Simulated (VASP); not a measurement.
BiAu:

```
CELL_PARAMETERS angstrom
2.22316 -2.20095 0.00000
2.22316 2.20095 0.00000
-0.16568 0.00000 5.70356
ATOMIC_POSITIONS crystal
Bi 0.00000 0.00000 0.50000
Au 0.00000 0.00000 0.00000
```

| Quantity | Value |
| --- | --- |
| Program | VASP 6.6.1 |
| Task | relaxation of cell and atoms |
| Functional | PBEsol |
| Potentials or basis | VASP PAW PBE potentials, release 64 (Bi_d, Au) |
| Cutoff | 600 eV |
| k mesh | 14 × 14 × 8 |
| Occupations | gaussian, width 0.1 eV |
| Spin | no spin polarisation |

At the start: pressure -3.6 GPa; volume 27.91 Å³/atom.

**Question.** How do energy, volume and symmetry change on relaxing?

**Answer.** Over 14 steps the energy falls by 18.9 meV/atom and the volume is 26.31 Å³/atom (-5.7 %); space group C2/m (No. 12, to 0.05 Å).

The path:
```csv
step,energy change (eV),largest force (eV/Å),pressure (GPa),volume (Å³)
1,0.0000,0.0000,-3.57,55.82
2,-0.0150,0.0000,3.09,50.93
3,-0.0364,0.0000,-0.13,52.94
4,-0.0375,0.0000,-0.06,52.74
5,-0.0376,0.0000,-0.05,52.65
6,-0.0376,0.0000,-0.03,52.64
7,-0.0376,0.0000,-0.02,52.64
8,-0.0377,0.0000,0.02,52.60
9,-0.0377,0.0000,0.08,52.56
10,-0.0377,0.0000,0.09,52.57
11,-0.0377,0.0000,0.06,52.59
12,-0.0377,0.0000,0.05,52.59
13,-0.0377,0.0000,0.05,52.60
14,-0.0377,0.0000,0.02,52.62
```

Final structure:
```
CELL_PARAMETERS angstrom
2.16949 -2.16793 0.00042
2.16949 2.16793 0.00042
-0.16061 0.00000 5.59435
ATOMIC_POSITIONS crystal
Bi 0.00000 0.00000 0.50000
Au 0.00000 0.00000 0.00000
```

Caveat: the PAW data sets were made with another functional, which shifts forces and pressure a little.

Timing: the PBEsol cell relaxation behind this (2 atoms in its input) took 27 min on one MPI rank of AMD EPYC 9R45 (Zen 5). Command: `mpirun -np 1 vasp_std > vasp.out`. The host was shared, so the time is rough.
